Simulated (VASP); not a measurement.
A run of VASP 6.6.1 is set up as follows.

File POSCAR:

```
In2O3
1.0
    2.6850881739      1.5502363800      4.8534198843
   -2.6850881739      1.5502363800      4.8534198843
    0.0000000000     -3.1004727600      4.8534198843
In O
4 6
Direct
    0.3570704061      0.3570704061      0.3570704061
    0.1429295939      0.1429295939      0.1429295939
    0.6429295939      0.6429295939      0.6429295939
    0.8570704061      0.8570704061      0.8570704061
    0.5465740402      0.9534259598      0.2500000000
    0.2500000000      0.5465740402      0.9534259598
    0.9534259598      0.2500000000      0.5465740402
    0.4534259598      0.0465740402      0.7500000000
    0.7500000000      0.4534259598      0.0465740402
    0.0465740402      0.7500000000      0.4534259598
```

Contents of INCAR.step1:

```
SYSTEM = In2O3
ALGO = Normal
EDIFF = 1E-4
ENCUT = 520
GGA = PE
ISMEAR = 0
LASPH = .True.
LCHARG = .False.
LREAL = .False.
LWAVE = .True.
NBANDS = 55
NELM = 60
PREC = Accurate
SIGMA = 0.05
```

File INCAR.step2:

```
SYSTEM = In2O3
ALGO = Normal
EDIFF = 1E-6
ENCUT = 520
ISIF = 2
ISMEAR = 0
ISTART = 1
LASPH = .True.
LCHARG = .False.
LMIXTAU = .True.
LREAL = .False.
LWAVE = .False.
METAGGA = R2SCAN
NBANDS = 55
NELM = 60
PREC = Accurate
SIGMA = 0.05
```

Contents of KPOINTS:

```
k-points
0
Gamma
  6 6 6
  0 0 0
```

Potentials or basis: VASP PAW PBE potentials, release 64 (In_d, O).

Run with:

```bash
$ cat potpaw_PBE.64/In_d/POTCAR potpaw_PBE.64/O/POTCAR > POTCAR
$ cp INCAR.step1 INCAR
$ mpirun -np 1 vasp_std > vasp.out
$ cp INCAR.step2 INCAR
$ mpirun -np 1 vasp_std > vasp.out
```

Question: Estimate the band gap on the k mesh.

Answer: 2.14 eV.

Question: What does it give for the pressure?

Answer: 12.1 GPa.

Forces on the atoms (eV/Å):
```
In   0.000  0.000 -0.131
In   0.000  0.000  0.131
In   0.000  0.000  0.131
In   0.000  0.000 -0.131
O   -0.068  0.000  0.000
O    0.034 -0.059  0.000
O    0.034  0.059  0.000
O    0.068  0.000  0.000
O   -0.034  0.059  0.000
O   -0.034 -0.059  0.000
```

Caveat: the cell differs from its parent crystal (strain -0.025 along x and y, +0.000 along z); the stress differs along the axes, from 8 to 14 GPa; the PAW data sets were made with another functional, which shifts forces and pressure a little; spin-orbit coupling is left out, which moves the levels of the heavy elements.

Run time: the r2SCAN single point behind this (10 atoms in its input) took 41 min (wall time) on one MPI rank of Intel Xeon 8259CL. The host was shared with other jobs, which can slow a run.
